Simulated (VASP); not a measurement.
# Re: single point with r2SCAN

Crystal: Re.

```
Re
1.0
     0.00000    1.94672    1.94672
     1.94672    0.00000    1.94672
     1.94672    1.94672    0.00000
Re
1
Direct
  0.00000 0.00000 0.00000
```

This isn't the form of Re at room conditions, which is hcp.

| Item | Value |
| --- | --- |
| Program | VASP 6.6.1 |
| Task | single point |
| Functional | r2SCAN |
| Potentials or basis | VASP PAW PBE potentials, release 64 (Re) |
| Cutoff | 520 eV |
| k mesh | 18 × 18 × 18 |
| Occupations | gaussian, width 0.1 eV |
| Spin | no spin polarisation |

```
Pressure               : 0.0 GPa
Band gap on the k mesh : zero (an odd number of electrons rules out a gap without spin polarisation)
```

Levels at points of the mesh, in eV from the Fermi level:
```csv
k point,band 1,band 2,band 3,band 4,band 5,band 6,band 7,band 8
"(0.00, 0.00, 0.00)",-10.62,-2.01,-2.01,-2.01,1.38,1.38,14.51,20.60
"(0.50, 0.00, 0.00)",-7.20,-2.18,-2.18,0.10,3.94,3.94,10.44,14.01
"(0.50, 0.50, 0.00)",-7.10,-6.26,2.82,3.95,4.66,4.66,12.88,12.88
```

It took 2.1 min on 1 thread of Oxide Virtual Turin-like Processor (shared host), peak memory 0.12 GiB.

Caveat: the PAW data sets were made with another functional, which shifts forces and pressure a little; spin-orbit coupling is left out, which moves the levels of the heavy elements.
